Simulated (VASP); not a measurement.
# ZrS2 in VASP: single point with PBE+D3(BJ)

Aim: the single point of ZrS2 with PBE+D3(BJ).

Everything below comes from runs of VASP 6.6.1. Logs are shortened: lines on timing, memory, paths and dates and some standing lists are left out, and cuts for length are marked.

## 1. The cell of the first run

The cell holds a slab with vacuum, 3 atoms: a = 3.656 Å, b = 3.656 Å, c = 24.060 Å, α = 90.00°, β = 90.00°, γ = 120.00°.

## 2. Single point, PBE+D3(BJ)

INCAR

```
SYSTEM = ZrS2
ALGO = Normal
DIPOL = 0.5 0.5 0.634
EDIFF = 1E-6
ENCUT = 400
GGA = PE
GGA_COMPAT = .FALSE.
IDIPOL = 3
ISIF = 2
ISMEAR = 0
IVDW = 12
LASPH = .TRUE.
LCHARG = .FALSE.
LDIPOL = .TRUE.
LREAL = .FALSE.
LWAVE = .FALSE.
NBANDS = 19
NELM = 120
NELMDL = -8
PREC = Accurate
SIGMA = 0.04
```

KPOINTS

```
k-points
0
G
  12 12 1
  0 0 0
```

POSCAR

```
ZrS2
1.0
    3.6564276499      0.0000000000      0.0000000000
   -1.8282138249      3.1665592319      0.0000000000
    0.0000000000      0.0000000000     24.0600000000
S Zr
2 1
Direct
    0.6666666667      0.3333333333      0.5736717435
    0.3333333333      0.6666666667      0.6944850988
    0.0000000000      0.0000000000      0.6340171487
```

Potentials or basis: VASP PAW PBE potentials, release 64 (S, Zr_sv).

On the command line:

```sh
$ cat potpaw_PBE.64/S/POTCAR potpaw_PBE.64/Zr_sv/POTCAR > POTCAR
$ mpirun -np 1 vasp_std > vasp.out
```

OUTCAR:

```text
SYSTEM = ZrS2
   EDIFF = 1E-6
   ENCUT = 400
   GGA = PE
   ISIF = 2
   ISMEAR = 0
   IVDW = 12
   LASPH = .TRUE.
   LREAL = .FALSE.
   NELM = 120
   NELMDL = -8
   PREC = Accurate
 IVDW          = 12

 ion  position               nearest neighbor table
   1  0.667  0.333  0.574-   3 2.56   3 2.56   3 2.56
   2  0.333  0.667  0.694-   3 2.56   3 2.56   3 2.56
   3  0.000  0.000  0.634-   1 2.56   1 2.56   1 2.56   2 2.56   2 2.56   2 2.56

  LATTYP: Found a hexagonal cell.
 ALAT       =     3.6564276499
 C/A-ratio  =     6.5801931020

  Lattice vectors:

 A1 = (   3.6564276499,   0.0000000000,   0.0000000000)
 A2 = (  -1.8282138249,   3.1665592319,   0.0000000000)
 A3 = (   0.0000000000,   0.0000000000,  24.0600000000)

Analysis of symmetry for initial positions (statically):
=====================================================================
 Subroutine PRICEL returns:
 Original cell was already a primitive cell.

 Routine SETGRP: Setting up the symmetry group for a
 hexagonal supercell.

 Subroutine GETGRP returns: Found  6 space group operations
 (whereof  6 operations were pure point group operations)
 out of a pool of 24 trial point group operations.

The static configuration has the point symmetry C_3v.

Analysis of symmetry for dynamics (positions and initial velocities):
=====================================================================
 Subroutine PRICEL returns:
 Original cell was already a primitive cell.

 Routine SETGRP: Setting up the symmetry group for a
 hexagonal supercell.

 Subroutine GETGRP returns: Found  6 space group operations
 (whereof  6 operations were pure point group operations)
 out of a pool of 24 trial point group operations.

The dynamic configuration has the point symmetry C_3v.

 Subroutine INISYM returns: Found  6 space group operations
 (whereof  6 operations are pure point group operations),
 and found     1 'primitive' translations

----------------------------------------------------------------------------------------

                                     Primitive cell

  volume of cell :     278.5738

  direct lattice vectors                    reciprocal lattice vectors
     3.656427650  0.000000000  0.000000000     0.273490985  0.157900094  0.000000000
    -1.828213825  3.166559232  0.000000000     0.000000000  0.315800188  0.000000000
     0.000000000  0.000000000 24.060000000     0.000000000  0.000000000  0.041562760

  length of vectors
     3.656427650  3.656427650 24.060000000     0.315800188  0.315800188  0.041562760

  position of ions in fractional coordinates (direct lattice)
     0.666666667  0.333333333  0.573671744
     0.333333333  0.666666667  0.694485099
     0.000000000  0.000000000  0.634017149

  ion indices of the primitive-cell ions
   primitive index   ion index
                 1           1
                 2           2
                 3           3

----------------------------------------------------------------------------------------

 KPOINTS: k-points

Automatic generation of k-mesh.
 Grid dimensions read from file:
 generate k-points for:   12   12    1

 Generating k-lattice:

  Cartesian coordinates                     Fractional coordinates (reciprocal lattice)
     0.022790915  0.013158341  0.000000000     0.083333333  0.000000000  0.000000000
     0.000000000  0.026316682  0.000000000     0.000000000  0.083333333  0.000000000
     0.000000000  0.000000000  0.041562760     0.000000000  0.000000000  1.000000000

  Length of vectors
     0.026316682  0.026316682  0.041562760

  Shift w.r.t. Gamma in fractional coordinates (k-lattice)
     0.000000000  0.000000000  0.000000000

 Subroutine IBZKPT returns following result:
 ===========================================

 Found     19 irreducible k-points:

 Following reciprocal coordinates:
            Coordinates               Weight
  0.000000  0.000000  0.000000      1.000000
  0.083333  0.000000  0.000000      6.000000
  0.166667 -0.000000  0.000000      6.000000
  0.250000  0.000000  0.000000      6.000000
  0.333333 -0.000000  0.000000      6.000000
  0.416667  0.000000  0.000000      6.000000
[... 11 lines left out ...]
  0.333333  0.250000  0.000000     12.000000
  0.333333  0.333333  0.000000      2.000000
   k-points           NKPTS =     19   k-points in BZ     NKDIM =     19   number of bands    NBANDS=     19
   number of dos      NEDOS =    301   number of ions     NIONS =      3
   total plane-waves  NPLWV =  92160
   dimension x,y,z NGX =    24 NGY =   24 NGZ =  160
   dimension x,y,z NGXF=    48 NGYF=   48 NGZF=  320
   ions per type =               2   1
   NGX,Y,Z   is equivalent  to a cutoff of  10.91, 10.91, 11.06 a.u.
   NGXF,Y,Z  is equivalent  to a cutoff of  21.82, 21.82, 22.11 a.u.
 SYSTEM =  ZrS2
   PREC   = accura    normal or accurate (medium, high low for compatibility)
   ISTART =      0    job   : 0-new  1-cont  2-samecut
   ICHARG =      2    charge: 1-file 2-atom 10-const
   ISPIN  =      1    spin polarized calculation?
   LNONCOLLINEAR =      F non collinear calculations
   LSORBIT =      F    spin-orbit coupling
   LASPH  =      T    aspherical Exc in radial PAW
   ENCUT  =  400.0 eV  29.40 Ry    5.42 a.u.   5.96  5.96 39.24*2*pi/ulx,y,z
   NELM   =    120;   NELMIN=  2; NELMDL= -8     # of ELM steps
   EDIFF  = 0.1E-05   stopping-criterion for ELM
   LREAL  =      F    real-space projection
   EDIFFG = 0.1E-04   stopping-criterion for IOM
   NSW    =      0    number of steps for IOM
   IBRION =     -1    ionic relax: 0-MD 1-quasi-New 2-CG
   NFREE  =      0    steps in history (QN), initial steepest desc. (CG)
   ISIF   =      2    stress and relaxation
   ISYM   =      2    0-nonsym 1-usesym 2-fastsym
   POTIM  = 0.5000    time-step for ionic-motion
   TEBEG  =    0.0;   TEEND  =   0.0 temperature during run
   PSTRESS=    0.0 pullay stress
   NELECT =      24.0000    total number of electrons
   NUPDOWN=      -1.0000    fix difference up-down
   EMIN   =  10.00;   EMAX   =-10.00  energy-range for DOS
   EFERMI =   0.00;   METHOD = LEGACY
   ISMEAR =     0;   SIGMA  =   0.04  broadening in eV -4-tet -1-fermi 0-gaus
   EFERMI_NEDOS =   21; number of points for ismear=-14 and -15
   IALGO  =     38    algorithm
   IMIX   =      4    mixing-type and parameters
     AMIX     =   0.40;   BMIX     =  1.00
     AMIX_MAG =   1.60;   BMIX_MAG =  1.00
  volume/ion in A,a.u.               =      92.86       626.64
  Fermi-wavevector in a.u.,A,eV,Ry     =   0.723045  1.366356  7.113040  0.522794
  Thomas-Fermi vector in A             =   1.813161
   LORBIT       =      0    0 simple, 1 ext, 2 COOP (PROOUT), +10 PAW based schemes
   GGA     = PE    functional components
   LHFCALC =     F    Hartree Fock is set to
   AEXX    =    0.0000 exact exchange contribution
   IVDW    =    12    specifies the selected vdW correction
   LEPSILON=     F    determine dielectric tensor
   LRPA    =     F    only Hartree local field effects (RPA)
 non-spin polarized calculation
 Gauss-broadening in eV      SIGMA  =   0.04
  energy-cutoff  :      400.00
  volume of cell :      278.57
 maximum number of plane-waves:      5110
 NGX is ok and might be reduce to    24
   NGX = 11   NGY = 11   NGZ = 79

 dipolmoment           0.000000      0.000000     -0.000002 electrons x Angstroem

 number of electron      24.0000004 magnetization

 dipolmoment           0.000000      0.000000      0.000601 electrons x Angstroem

 Free energy of the ion-electron system (eV)
  ---------------------------------------------------
  ext. energy  EPLUGINS =         0.00000000
  ---------------------------------------------------
  free energy    TOTEN  =       -21.42865874 eV

  energy without entropy =      -21.42865874  energy(sigma->0) =      -21.42865874

 E-fermi :  -3.4098     XC(G=0):  -2.7491

 val. band max:       -3.7387602152   @ k =   0.0000   0.0000   0.0000
 cond. band min:      -2.6063473292   @ k =   0.5000   0.0000   0.0000
 fundamental gap:      1.1324128860
 Fermi energy:        -3.4098185147

 k-point     1 :       0.0000    0.0000    0.0000
  band No.  band energies     occupation
      1     -52.5940      2.00000
      2     -30.6604      2.00000
      3     -30.5025      2.00000
      4     -30.5025      2.00000
      5     -16.1573      2.00000
      6     -15.0041      2.00000
[... 11 lines left out ...]
     18       1.8075      0.00000
     19       2.2860      0.00000

 k-point     2 :       0.0833    0.0000    0.0000
  band No.  band energies     occupation
      1     -52.5927      2.00000
      2     -30.6564      2.00000
      3     -30.5210      2.00000
      4     -30.5065      2.00000
      5     -16.0857      2.00000
      6     -15.0147      2.00000
[... 11 lines left out ...]
     18       2.0115      0.00000
     19       2.4320      0.00000

 k-point     3 :       0.1667   -0.0000    0.0000
  band No.  band energies     occupation
      1     -52.5891      2.00000
      2     -30.6456      2.00000
      3     -30.5711      2.00000
      4     -30.5173      2.00000
      5     -15.8868      2.00000
      6     -15.0419      2.00000
[... 11 lines left out ...]
     18       2.4893      0.00000
     19       2.8023      0.00000

 k-point     4 :       0.2500    0.0000    0.0000
  band No.  band energies     occupation
      1     -52.5841      2.00000
      2     -30.6417      2.00000
      3     -30.6277      2.00000
      4     -30.5320      2.00000
      5     -15.6130      2.00000
      6     -15.0665      2.00000
[... 297 lines left out ...]
     18       4.3262      0.00000
     19       4.4334      0.00000

 k-point    18 :       0.3333    0.2500    0.0000
  band No.  band energies     occupation
      1     -52.5724      2.00000
      2     -30.7212      2.00000
      3     -30.6427      2.00000
      4     -30.5949      2.00000
      5     -15.0815      2.00000
      6     -14.9282      2.00000
[... 11 lines left out ...]
     18       4.4660      0.00000
     19       4.7598      0.00000

 k-point    19 :       0.3333    0.3333    0.0000
  band No.  band energies     occupation
      1     -52.5718      2.00000
      2     -30.6875      2.00000
      3     -30.6873      2.00000
      4     -30.5931      2.00000
      5     -14.9905      2.00000
      6     -14.9803      2.00000
[... 11 lines left out ...]
     18       4.8975      0.00000
     19       5.3521      0.00000

------------------------ aborting loop because EDIFF is reached ----------------------------------------

 vacuum level on the upper side and lower side of the slab       (xc-potential included)        -0.058        -0.061

 Edisp (eV)   -0.73438

 E8    (eV) :    -0.3332

  FORCE on cell =-STRESS in cart. coord.  units (eV):
  Direction    XX          YY          ZZ          XY          YZ          ZX
  --------------------------------------------------------------------------------------
  -------------------------------------------------------------------------------------
  Total      -0.15280    -0.15280     0.03582    -0.00000    -0.00000     0.00000
  in kB      -0.87883    -0.87883     0.20603    -0.00000    -0.00000     0.00000
  external pressure =       -0.52 kB  Pullay stress =        0.00 kB

 VOLUME and BASIS-vectors are now :
 -----------------------------------------------------------------------------
  energy-cutoff  :      400.00
  volume of cell :      278.57
      direct lattice vectors                 reciprocal lattice vectors
     3.656427650  0.000000000  0.000000000     0.273490985  0.157900094  0.000000000
    -1.828213825  3.166559232  0.000000000     0.000000000  0.315800188  0.000000000
     0.000000000  0.000000000 24.060000000     0.000000000  0.000000000  0.041562760

 POSITION                                       TOTAL-FORCE (eV/Angst)
 -----------------------------------------------------------------------------------
      1.82821      1.05552     13.80254         0.000000     -0.000000     -0.039855
     -0.00000      2.11104     16.70931        -0.000000      0.000000      0.016130
      0.00000      0.00000     15.25445        -0.000000     -0.000000      0.023725
 -----------------------------------------------------------------------------------
    total drift:                               -0.000000      0.000000     -0.000189

  FREE ENERGIE OF THE ION-ELECTRON SYSTEM (eV)
  ---------------------------------------------------
  free  energy   TOTEN  =       -22.1630363476 eV

  energy  without entropy=      -22.1630363476  energy(sigma->0) =      -22.16303635

 vacuum level on the upper side and lower side of the slab         2.587         2.579
```

Run time: 1.7 min. Hardware: 1 thread of Intel Xeon 8481C, shared host; peak memory 0.33 GiB.

What came out:

```yaml
Free_energy: -22.1630 eV
Largest_force: 0.040 eV/Å
Band_gap_on_the_k_mesh: 1.13 eV (least direct gap 1.69 eV)
Dispersion_energy_per_atom: -0.245 eV
```

Forces in eV/Å, atoms in the order of the input:
```
S    0.000  0.000 -0.040
S    0.000  0.000  0.016
Zr   0.000  0.000  0.024
```
